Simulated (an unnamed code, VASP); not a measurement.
Ta in VASP and in the unnamed code

```xyz
1
Lattice="-1.6348 1.6513 1.6513 1.6513 -1.6348 1.6513 1.6513 1.6513 -1.6348" Properties=species:S:1:pos:R:3 pbc="T T T"
Ta    0.0000    0.0000    0.0000
```

Change from the starting cell: equal xy, yz and zx shear strains of +1 %, crystal datasets.

Alike in both runs: task electric field gradients; functional PBEsol; k mesh 17 × 17 × 17; occupations fermi-dirac, width 0.08 eV; no spin polarisation.

```csv
,VASP,unnamed code
version,VASP 6.6.1,unnamed code
potentials or method,"VASP PAW PBE potentials, release 64 (Ta_pv), cutoff 520 eV","all-electron PAW with datasets made for the crystal, scalar-relativistic"
```

```tsv
	VASP	unnamed code	unnamed code less VASP
pressure (GPa)	-3.6	-3.8	-0.23
traceless stress, the component that is largest in VASP (GPa)	-0.76	-0.76	+0.010
size of Vzz on the site where it differs most (V/Å²)	12.5	9.0	-3.50
```

VASP's potentials were made for PBE, not for PBEsol. The unnamed code ran all-electron here, and VASP with PAW potentials.

Spin-orbit coupling is off throughout.

Cost of the runs:

|  | VASP | unnamed code |
| --- | --- | --- |
| wall time | not given | 43 s |
| run on | 1 core | 1 thread |
| processor | Intel Xeon Platinum 8259CL (Skylake/Cascade Lake) | Arm Neoverse V1 |
| launch command | `mpirun -np 1 vasp_std > vasp.out` | `dft run input.yaml --threads 1 --pin off --max-ram 3072MiB --backend cpu --events-out ev --progress --plain --runs-dir out` |

Each run was timed once on a host shared with other jobs, which can slow it. A time includes anything else that the run computed. The unnamed code was a development build.
